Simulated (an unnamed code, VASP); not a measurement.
One calculation of W, two programs

```
CELL_PARAMETERS angstrom
0.00000 1.96910 2.06045
1.96910 0.00000 2.06045
1.96910 1.96910 0.00000
ATOMIC_POSITIONS crystal
W 0.00000 0.00000 0.00000
```

Change from the starting cell: strain -0.030 along x and y, +0.015 along z, atoms carried along.

Alike in both runs: task single point; functional r2SCAN; k mesh 20 × 20 × 20; occupations gaussian, width 0.15 eV; no spin polarisation.

|  | VASP | unnamed code |
| --- | --- | --- |
| version | VASP 6.6.1 | unnamed code |
| potentials or method | VASP PAW PBE potentials, release 64 (W_sv) | scalar-relativistic, plane waves, PAW |
| plane-wave cutoff (eV) | 520 | 500 |
| valence electrons in the cell | 14 | 14 |

VASP gave:

- gap on the k mesh at the Fermi level (eV): none
- pressure (GPa): 5.7
- traceless stress, the component that is largest in VASP (GPa): 9.23

Problem. Estimate the unnamed code's values.

Solution. gap on the k mesh at the Fermi level (eV): none; pressure (GPa): 4.4; traceless stress, the component that is largest in VASP (GPa): 9.20.

VASP's potentials were made for PBE, not for r2SCAN. A gap of «none» marks a metal or a gap that the smearing closes.

Neither program's run includes spin-orbit coupling.

Time and hardware:

|  | VASP | unnamed code |
| --- | --- | --- |
| wall time | not given | 9.6 s |
| run on | 1 core | 1 thread |
| processor | Intel Xeon Platinum 8375C (Ice Lake) | Intel Xeon 6975P-C (Granite Rapids) |
| launch command | `mpirun -np 1 vasp_std > vasp.out` | `dft run input.yaml --threads 1 --pin off --max-ram 2560MiB --backend cpu --events-out ev --progress --plain --runs-dir out` |

Each time is that of a single run on a host shared with other jobs, which can slow it. A run may also have computed things that aren't shown. The unnamed code was a development build. These times show the scale of the cost.
